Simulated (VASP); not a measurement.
Write the native input for VASP 6.6.1 that does the following.

```
Task                               : single point
Functional                         : HSE06
Potentials or basis                : VASP PAW PBE potentials, release 64 (Na_pv)
Cutoff                             : 520 eV
k mesh                             : 8 × 8 × 8
Occupations                        : gaussian, width 0.05 eV
Spin                               : no spin polarisation
Dipole correction                  : no
Grid for exact exchange (PRECFOCK) : Normal
Further INCAR settings             : ALGO = Normal; EDIFF = 1e-06; NBANDS = 10
Share of exact exchange            : 0.25
Screening parameter                : 0.2079 1/Å
```

The system is Na.

```
Na
1.0
     0.00000    2.66282    2.66282
     2.66282    0.00000    2.66282
     2.66282    2.66282    0.00000
Na
1
Direct
  0.00000 0.00000 0.00000
```

This isn't the form of Na at room conditions, which is bcc.

One way to write it, as run:

POSCAR

```
Na
1.0
    0.0000000000      2.6628244787      2.6628244787
    2.6628244787      0.0000000000      2.6628244787
    2.6628244787      2.6628244787      0.0000000000
Na
1
Direct
    0.0000000000      0.0000000000      0.0000000000
```

INCAR.step1

```
PREC = Accurate
ENCUT = 520
EDIFF = 1E-5
ISMEAR = 0
SIGMA = 0.05
LREAL = F
LASPH = T
NELM = 100
ALGO = Normal
ISIF = 2
LWAVE = T
NBANDS = 10
GGA = PE
```

INCAR.step2

```
PREC = Accurate
ENCUT = 520
EDIFF = 1E-6
ISMEAR = 0
SIGMA = 0.05
LREAL = F
LASPH = T
NELM = 100
ALGO = Normal
ISIF = 2
LWAVE = F
LCHARG = T
GGA = PE
LHFCALC = T
HFSCREEN = 0.2079
PRECFOCK = Normal
LELF = T
LVHAR = T
NBANDS = 10
ISTART = 1
```

KPOINTS

```
regular mesh
0
Gamma
  8 8 8
```

Potentials or basis: VASP PAW PBE potentials, release 64 (Na_pv).

The run is started by

```console
$ cat potpaw_PBE.64/Na_pv/POTCAR > POTCAR
$ cp INCAR.step1 INCAR
$ mpirun -np 1 vasp_std > vasp.out
$ cp INCAR.step2 INCAR
$ mpirun -np 1 vasp_std > vasp.out
```

Results of the run:

```json
{
  "Pressure": "0.0 GPa",
  "Band gap on the k mesh": "zero (an odd number of electrons rules out a gap without spin polarisation)"
}
```

Caveat: the PAW data sets were made with another functional, which shifts forces and pressure a little.

Run time: 10 min on 1 thread of Intel(R) Xeon(R) Platinum 8488C (Sapphire Rapids), on a shared host, peak memory 0.28 GiB.
